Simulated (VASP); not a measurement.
Write the native input for VASP 6.6.1 that does the following.

- Task: single point
- Functional: LDA
- Potentials or basis: VASP PAW LDA potentials, release 64 (Sr_sv)
- Cutoff: 520 eV
- k mesh: 10 × 10 × 10
- Occupations: fermi-dirac, width 0.08 eV
- Spin: no spin polarisation
- Dipole correction: no
- Further INCAR settings: ALGO = Normal; EDIFF = 1e-06; NBANDS = 11

The structure of Sr lies in POSCAR:

```
Sr
1.0
   -0.0304235000      3.0271382500      3.0271382500
    3.0271382500     -0.0304235000      3.0271382500
    3.0271382500      3.0271382500     -0.0304235000
Sr
1
Direct
    0.0000000000      0.0000000000      0.0000000000
```

This cell differs from its parent crystal: equal xy, yz and zx shear strains of -1 %.

One way to write it, as run:

INCAR

```
PREC = Accurate
ENCUT = 520
EDIFF = 1E-6
ISMEAR = -1
SIGMA = 0.08
LREAL = F
LASPH = T
NELM = 100
ALGO = Normal
ISIF = 2
LWAVE = F
LCHARG = T
GGA = CA
LELF = T
LVHAR = T
NBANDS = 11
```

KPOINTS

```
Automatic mesh
0
Gamma
  10 10 10
```

Potentials or basis: VASP PAW LDA potentials, release 64 (Sr_sv).

The run is started by

```console
$ cat potpaw_LDA.64/Sr_sv/POTCAR > POTCAR
$ mpirun -np 1 vasp_std > vasp.out
```

Results of the run:

| Property | Result |
| --- | --- |
| Pressure | -1.6 GPa |
| Band gap on the k mesh | zero (bands 5 and 6 overlap by 0.08 eV) |

Caveat: the cell differs from its parent crystal (equal xy, yz and zx shear strains of -1 %).

Wall time 14 s on 1 thread of Intel Xeon 8481C, on a shared host, peak memory 0.2 GiB.
